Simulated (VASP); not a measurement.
# Si (Pnnm) in VASP: notebook

Si is run at these levels: PBE; tasks: single point, relaxation of cell and atoms.

Program: VASP 6.6.1. These are calculated values, not measurements. Logs are shortened: lines on timing, memory, paths and dates and some standing lists are left out, and cuts for length are marked.

### Step 1. The cell of the first run

The structure is orthorhombic, space group Pnnm (No. 58). The conventional cell has a = 3.784 Å, b = 6.724 Å, c = 10.917 Å, α = 90.00°, β = 90.00°, γ = 90.00°. Si (site symmetry 1) has 5 Si at 2.35 to 3.22 Å within 3.3 Å. Within 3.3 Å of Si (site symmetry m) lie 6 Si at 2.37 to 3.22 Å.

The cell was generated, and may not be a known phase.

### Step 2. Single point, PBE

INCAR reads:

```
SYSTEM = Si
PREC = Accurate
ENCUT = 520
EDIFF = 1E-6
ISMEAR = 0
SIGMA = 0.1
LREAL = .False.
LASPH = .True.
NELM = 100
ALGO = Normal
ISIF = 2
LWAVE = .False.
LCHARG = .True.
GGA = PE
LELF = .True.
LVHAR = .True.
NBANDS = 36
```

KPOINTS reads:

```
Automatic mesh
0
Gamma
  6 4 2
  0 0 0
```

POSCAR reads:

```
Si
1.0
    3.7839412614      0.0000000000      0.0000000000
    0.0000000000      6.7244771287      0.0000000000
    0.0000000000      0.0000000000     10.9170473593
Si
12
Direct
    0.9098079674      0.3272717844      0.2078745295
    0.4098079674      0.1727282156      0.2921254705
    0.5901920326      0.8272717844      0.2921254705
    0.0901920326      0.6727282156      0.2078745295
    0.0901920326      0.6727282156      0.7921254705
    0.5901920326      0.8272717844      0.7078745295
    0.4098079674      0.1727282156      0.7078745295
    0.9098079674      0.3272717844      0.7921254705
    0.7453231453      0.8910017955      0.5000000000
    0.2453231453      0.6089982045      0.0000000000
    0.7546768547      0.3910017955      0.0000000000
    0.2546768547      0.1089982045      0.5000000000
```

Potentials or basis: VASP PAW PBE potentials, release 64 (Si).

Run with:

```sh
$ cat potpaw_PBE.64/Si/POTCAR > POTCAR
$ mpirun -np 1 vasp_std > vasp.out
```

OUTCAR:

```text
SYSTEM = Si
   PREC = Accurate
   ENCUT = 520
   EDIFF = 1E-6
   ISMEAR = 0
   LREAL = .False.
   LASPH = .True.
   NELM = 100
   ISIF = 2
   GGA = PE

 ion  position               nearest neighbor table
   1  0.910  0.327  0.208-   2 2.35   2 2.35  11 2.38   4 2.42
   2  0.410  0.173  0.292-   1 2.35   1 2.35  12 2.38   3 2.42
   3  0.590  0.827  0.292-   4 2.35   4 2.35   9 2.38   2 2.42
   4  0.090  0.673  0.208-   3 2.35   3 2.35  10 2.38   1 2.42
   5  0.090  0.673  0.792-   6 2.35   6 2.35  10 2.38   8 2.42
   6  0.590  0.827  0.708-   5 2.35   5 2.35   9 2.38   7 2.42
   7  0.410  0.173  0.708-   8 2.35   8 2.35  12 2.38   6 2.42
   8  0.910  0.327  0.792-   7 2.35   7 2.35  11 2.38   5 2.42
   9  0.745  0.891  0.500-  12 2.37   6 2.38   3 2.38  12 2.42
  10  0.245  0.609  0.000-  11 2.37   5 2.38   4 2.38  11 2.42
  11  0.755  0.391  0.000-  10 2.37   8 2.38   1 2.38  10 2.42
  12  0.255  0.109  0.500-   9 2.37   7 2.38   2 2.38   9 2.42

  LATTYP: Found a simple orthorhombic cell.
 ALAT       =     3.7839412614
 B/A-ratio  =     1.7771092795
 C/A-ratio  =     2.8850995840

  Lattice vectors:

 A1 = (   3.7839412614,   0.0000000000,   0.0000000000)
 A2 = (   0.0000000000,   6.7244771287,   0.0000000000)
 A3 = (   0.0000000000,   0.0000000000,  10.9170473593)

Analysis of symmetry for initial positions (statically):
=====================================================================
 Subroutine PRICEL returns:
 Original cell was already a primitive cell.

 Routine SETGRP: Setting up the symmetry group for a
 simple orthorhombic supercell.

 Subroutine GETGRP returns: Found  8 space group operations
 (whereof  4 operations were pure point group operations)
 out of a pool of  8 trial point group operations.

The static configuration has the point symmetry C_2h.
 The point group associated with its full space group is D_2h.

Analysis of symmetry for dynamics (positions and initial velocities):
=====================================================================
 Subroutine PRICEL returns:
 Original cell was already a primitive cell.

 Routine SETGRP: Setting up the symmetry group for a
 simple orthorhombic supercell.

 Subroutine GETGRP returns: Found  8 space group operations
 (whereof  4 operations were pure point group operations)
 out of a pool of  8 trial point group operations.

The dynamic configuration has the point symmetry C_2h.
 The point group associated with its full space group is D_2h.

 Subroutine INISYM returns: Found  8 space group operations
 (whereof  4 operations are pure point group operations),
 and found     1 'primitive' translations

----------------------------------------------------------------------------------------

                                     Primitive cell

  volume of cell :     277.7846

  direct lattice vectors                    reciprocal lattice vectors
     3.783941261  0.000000000  0.000000000     0.264274715  0.000000000  0.000000000
     0.000000000  6.724477129  0.000000000     0.000000000  0.148710447  0.000000000
     0.000000000  0.000000000 10.917047359     0.000000000  0.000000000  0.091599859

  length of vectors
     3.783941261  6.724477129 10.917047359     0.264274715  0.148710447  0.091599859

  position of ions in fractional coordinates (direct lattice)
     0.909807967  0.327271784  0.207874530
     0.409807967  0.172728216  0.292125470
     0.590192033  0.827271784  0.292125470
     0.090192033  0.672728216  0.207874530
     0.090192033  0.672728216  0.792125470
     0.590192033  0.827271784  0.707874530
     0.409807967  0.172728216  0.707874530
     0.909807967  0.327271784  0.792125470
     0.745323145  0.891001796  0.500000000
     0.245323145  0.608998204  0.000000000
     0.754676855  0.391001796  0.000000000
     0.254676855  0.108998204  0.500000000

  ion indices of the primitive-cell ions
   primitive index   ion index
                 1           1
                 2           2
                 3           3
                 4           4
                 5           5
                 6           6
                 7           7
                 8           8
                 9           9
                10          10
                11          11
                12          12

----------------------------------------------------------------------------------------

 KPOINTS: Automatic mesh

Automatic generation of k-mesh.
 Grid dimensions read from file:
 generate k-points for:    6    4    2

 Generating k-lattice:

  Cartesian coordinates                     Fractional coordinates (reciprocal lattice)
     0.044045786  0.000000000  0.000000000     0.166666667  0.000000000  0.000000000
     0.000000000  0.037177612  0.000000000     0.000000000  0.250000000  0.000000000
     0.000000000  0.000000000  0.045799930     0.000000000  0.000000000  0.500000000

  Length of vectors
     0.044045786  0.037177612  0.045799930

  Shift w.r.t. Gamma in fractional coordinates (k-lattice)
     0.000000000  0.000000000  0.000000000

 Subroutine IBZKPT returns following result:
 ===========================================

 Found     24 irreducible k-points:

 Following reciprocal coordinates:
            Coordinates               Weight
  0.000000  0.000000  0.000000      1.000000
  0.166667  0.000000  0.000000      2.000000
  0.333333  0.000000  0.000000      2.000000
  0.500000  0.000000  0.000000      1.000000
  0.000000  0.250000  0.000000      2.000000
  0.166667  0.250000  0.000000      4.000000
[... 16 lines left out ...]
  0.333333  0.500000  0.500000      2.000000
  0.500000  0.500000  0.500000      1.000000
   k-points           NKPTS =     24   k-points in BZ     NKDIM =     24   number of bands    NBANDS=     36
   number of dos      NEDOS =    301   number of ions     NIONS =     12
   total plane-waves  NPLWV = 117600
   dimension x,y,z NGX =    28 NGY =   50 NGZ =   84
   dimension x,y,z NGXF=    56 NGYF=  100 NGZF=  168
   ions per type =              12
   NGX,Y,Z   is equivalent  to a cutoff of  12.30, 12.36, 12.79 a.u.
   NGXF,Y,Z  is equivalent  to a cutoff of  24.60, 24.72, 25.58 a.u.
 SYSTEM =  Si
   PREC   = accura    normal or accurate (medium, high low for compatibility)
   ISTART =      0    job   : 0-new  1-cont  2-samecut
   ICHARG =      2    charge: 1-file 2-atom 10-const
   ISPIN  =      1    spin polarized calculation?
   LNONCOLLINEAR =      F non collinear calculations
   LSORBIT =      F    spin-orbit coupling
   LASPH  =      T    aspherical Exc in radial PAW
   ENCUT  =  520.0 eV  38.22 Ry    6.18 a.u.   7.04 12.50 20.30*2*pi/ulx,y,z
   NELM   =    100;   NELMIN=  2; NELMDL= -5     # of ELM steps
   EDIFF  = 0.1E-05   stopping-criterion for ELM
   LREAL  =      F    real-space projection
   EDIFFG = 0.1E-04   stopping-criterion for IOM
   NSW    =      0    number of steps for IOM
   IBRION =     -1    ionic relax: 0-MD 1-quasi-New 2-CG
   NFREE  =      0    steps in history (QN), initial steepest desc. (CG)
   ISIF   =      2    stress and relaxation
   ISYM   =      2    0-nonsym 1-usesym 2-fastsym
   POTIM  = 0.5000    time-step for ionic-motion
   TEBEG  =    0.0;   TEEND  =   0.0 temperature during run
   PSTRESS=    0.0 pullay stress
   NELECT =      48.0000    total number of electrons
   NUPDOWN=      -1.0000    fix difference up-down
   EMIN   =  10.00;   EMAX   =-10.00  energy-range for DOS
   EFERMI =   0.00;   METHOD = LEGACY
   ISMEAR =     0;   SIGMA  =   0.10  broadening in eV -4-tet -1-fermi 0-gaus
   EFERMI_NEDOS =   21; number of points for ismear=-14 and -15
   IALGO  =     38    algorithm
   IMIX   =      4    mixing-type and parameters
     AMIX     =   0.40;   BMIX     =  1.00
     AMIX_MAG =   1.60;   BMIX_MAG =  1.00
  volume/ion in A,a.u.               =      23.15       156.22
  Fermi-wavevector in a.u.,A,eV,Ry     =   0.911841  1.723130 11.312623  0.831454
  Thomas-Fermi vector in A             =   2.036167
   LORBIT       =      0    0 simple, 1 ext, 2 COOP (PROOUT), +10 PAW based schemes
   GGA     = PE    functional components
   LHFCALC =     F    Hartree Fock is set to
   AEXX    =    0.0000 exact exchange contribution
   IVDW    =     0    specifies the selected vdW correction
   LEPSILON=     F    determine dielectric tensor
   LRPA    =     F    only Hartree local field effects (RPA)
 non-spin polarized calculation
 Gauss-broadening in eV      SIGMA  =   0.10
  energy-cutoff  :      520.00
  volume of cell :      277.78
 maximum number of plane-waves:      7528
   NGX = 15   NGY = 25   NGZ = 41

 number of electron      47.9999999 magnetization

 Free energy of the ion-electron system (eV)
  ---------------------------------------------------
  ext. energy  EPLUGINS =         0.00000000
  ---------------------------------------------------
  free energy    TOTEN  =       -61.23167243 eV

  energy without entropy =      -61.22853066  energy(sigma->0) =      -61.23010155

 E-fermi :   4.7781     XC(G=0):  -8.5957

 val. band max:        4.7671623352   @ k =   0.5000   0.5000   0.5000
 cond. band min:       5.1349762497   @ k =   0.0000   0.0000   0.0000
 fundamental gap:      0.3678139145
 Fermi energy:         4.7781426250

 k-point     1 :       0.0000    0.0000    0.0000
  band No.  band energies     occupation
      1      -7.5625      2.00000
      2      -6.6662      2.00000
      3      -6.5039      2.00000
      4      -4.7660      2.00000
      5      -4.4239      2.00000
      6      -4.0450      2.00000
[... 28 lines left out ...]
     35       7.6337      0.00000
     36       7.6665      0.00000

 k-point     2 :       0.1667    0.0000    0.0000
  band No.  band energies     occupation
      1      -7.3129      2.00000
      2      -6.4140      2.00000
      3      -6.2757      2.00000
      4      -4.5308      2.00000
      5      -4.1639      2.00000
      6      -3.7829      2.00000
[... 28 lines left out ...]
     35       8.2753      0.00000
     36       8.3009      0.00000

 k-point     3 :       0.3333    0.0000    0.0000
  band No.  band energies     occupation
      1      -6.5940      2.00000
      2      -5.6846      2.00000
      3      -5.6796      2.00000
      4      -3.9362      2.00000
      5      -3.6364      2.00000
      6      -3.4016      2.00000
[... 28 lines left out ...]
     35       8.2702      0.00000
     36       8.6374      0.00000

 k-point     4 :       0.5000    0.0000    0.0000
  band No.  band energies     occupation
      1      -5.6317      2.00000
      2      -5.6317      2.00000
      3      -4.5764      2.00000
      4      -4.5764      2.00000
      5      -3.8907      2.00000
      6      -3.8907      2.00000
[... 28 lines left out ...]
     35       8.7694      0.00000
     36       8.7695      0.00000

 k-point     5 :       0.0000    0.2500    0.0000
  band No.  band energies     occupation
      1      -7.4380      2.00000
      2      -6.6994      2.00000
      3      -6.4949      2.00000
      4      -5.1930      2.00000
      5      -4.6920      2.00000
      6      -4.1838      2.00000
[... 655 lines left out ...]
 k-point    22 :       0.1667    0.5000    0.5000
  band No.  band energies     occupation
      1      -6.8503      2.00000
      2      -6.8503      2.00000
      3      -5.8045      2.00000
      4      -5.8045      2.00000
      5      -4.0205      2.00000
      6      -4.0205      2.00000
[... 28 lines left out ...]
     35       8.2922      0.00000
     36       8.2991      0.00000

 k-point    23 :       0.3333    0.5000    0.5000
  band No.  band energies     occupation
      1      -6.1760      2.00000
      2      -6.1760      2.00000
      3      -5.1206      2.00000
      4      -5.1206      2.00000
      5      -3.3135      2.00000
      6      -3.3135      2.00000
[... 28 lines left out ...]
     35       8.3505      0.00000
     36       8.3535      0.00000

 k-point    24 :       0.5000    0.5000    0.5000
  band No.  band energies     occupation
      1      -5.5535      2.00000
      2      -5.5535      2.00000
      3      -4.4243      2.00000
      4      -4.4243      2.00000
      5      -4.0073      2.00000
      6      -4.0073      2.00000
[... 28 lines left out ...]
     35       8.5736      0.00000
     36       8.5736      0.00000

------------------------ aborting loop because EDIFF is reached ----------------------------------------

  FORCE on cell =-STRESS in cart. coord.  units (eV):
  Direction    XX          YY          ZZ          XY          YZ          ZX
  --------------------------------------------------------------------------------------
  -------------------------------------------------------------------------------------
  Total        0.1003140      0.4404956     -0.1349517      0.0000000      0.0000000      0.0000000
  in kB        0.5785809      2.5406456     -0.7783606      0.0000000      0.0000000      0.0000000
  external PRESSURE =       0.7802886 kB  Pullay stress =       0.0000000 kB

 VOLUME and BASIS-vectors are now :
 -----------------------------------------------------------------------------
  energy-cutoff  :      520.00
  volume of cell :      277.78
      direct lattice vectors                 reciprocal lattice vectors
     3.783941261  0.000000000  0.000000000     0.264274715  0.000000000  0.000000000
     0.000000000  6.724477129  0.000000000     0.000000000  0.148710447  0.000000000
     0.000000000  0.000000000 10.917047359     0.000000000  0.000000000  0.091599859

 POSITION                                       TOTAL-FORCE (eV/Angst)
 -----------------------------------------------------------------------------------
      3.44266      2.20073      2.26938         0.007867     -0.005353     -0.018277
      1.55069      1.16151      3.18915         0.007867      0.005353      0.018277
      2.23325      5.56297      3.18915        -0.007867     -0.005353      0.018277
      0.34128      4.52375      2.26938        -0.007867      0.005353     -0.018277
      0.34128      4.52375      8.64767        -0.007867      0.005353      0.018277
      2.23325      5.56297      7.72790        -0.007867     -0.005353     -0.018277
      1.55069      1.16151      7.72790         0.007867      0.005353     -0.018277
      3.44266      2.20073      8.64767         0.007867     -0.005353      0.018277
      2.82026      5.99152      5.45852        -0.020890      0.007687     -0.000000
      0.92829      4.09519      0.00000        -0.020890     -0.007687     -0.000000
      2.85565      2.62928      0.00000         0.020890      0.007687      0.000000
      0.96368      0.73296      5.45852         0.020890     -0.007687      0.000000
 -----------------------------------------------------------------------------------
    total drift:                               -0.000000      0.000000     -0.000000

  FREE ENERGIE OF THE ION-ELECTRON SYSTEM (eV)
  ---------------------------------------------------
  free  energy   TOTEN  =       -61.2316724331 eV

  energy  without entropy=      -61.2285306581  energy(sigma->0) =      -61.23010155
```

Run time: 2.2 min. Hardware: 1 thread of AMD EPYC 9R45 (Zen 5), shared host; peak memory 0.37 GiB.

Results:

- Free energy: -61.2317 eV
- Pressure: 0.1 GPa
- Largest force: 0.022 eV/Å
- Band gap on the k mesh: zero (bands 24 and 25 overlap by 0.37 eV)

Forces in eV/Å, atoms in the order of the input:
```
Si   0.008 -0.005 -0.018
Si   0.008  0.005  0.018
Si  -0.008 -0.005  0.018
Si  -0.008  0.005 -0.018
Si  -0.008  0.005  0.018
Si  -0.008 -0.005 -0.018
Si   0.008  0.005 -0.018
Si   0.008 -0.005  0.018
Si  -0.021  0.008  0.000
Si  -0.021 -0.008  0.000
Si   0.021  0.008  0.000
Si   0.021 -0.008  0.000
```

Stress tensor (GPa, compression positive):
```
 0.06  0.00  0.00
 0.00  0.25  0.00
 0.00  0.00 -0.08
```

Levels at points of the mesh, in eV from the Fermi level:
```
           k point  band 20  band 21  band 22  band 23  band 24  band 25  band 26  band 27  band 28  band 29
(0.00, 0.00, 0.00)    -1.45    -0.92    -0.65    -0.58     0.36     0.51     1.06     1.33     1.43     1.67
(0.50, 0.00, 0.00)    -2.63    -1.86    -1.86    -1.66    -1.66     0.43     0.43     0.58     0.58     1.57
(0.00, 0.50, 0.00)    -1.69    -1.40    -1.40    -0.97    -0.97     0.69     0.69     1.45     1.45     1.52
(0.50, 0.50, 0.00)    -3.10    -1.58    -1.58    -1.53    -1.53     0.67     0.67     0.94     0.94     1.31
(0.00, 0.00, 0.50)    -1.48    -1.20    -1.20    -0.61    -0.61     0.91     0.91     1.69     1.69     1.74
(0.50, 0.00, 0.50)    -2.33    -2.33    -2.33    -1.99    -1.99     0.97     0.97     1.62     1.62     2.11
(0.00, 0.50, 0.50)    -1.86    -1.20    -1.20    -0.13    -0.13     0.80     0.80     1.16     1.16     1.79
(0.50, 0.50, 0.50)    -2.10    -1.91    -1.91    -1.42    -1.42    -0.01    -0.01     0.67     0.67     1.02
```

Caveat: semilocal functionals underestimate gaps, and a narrow one can read as zero.

(Continued in part 2 of 2.)

The gap in the log of VASP goes by the Fermi energy; the results here count the filled bands.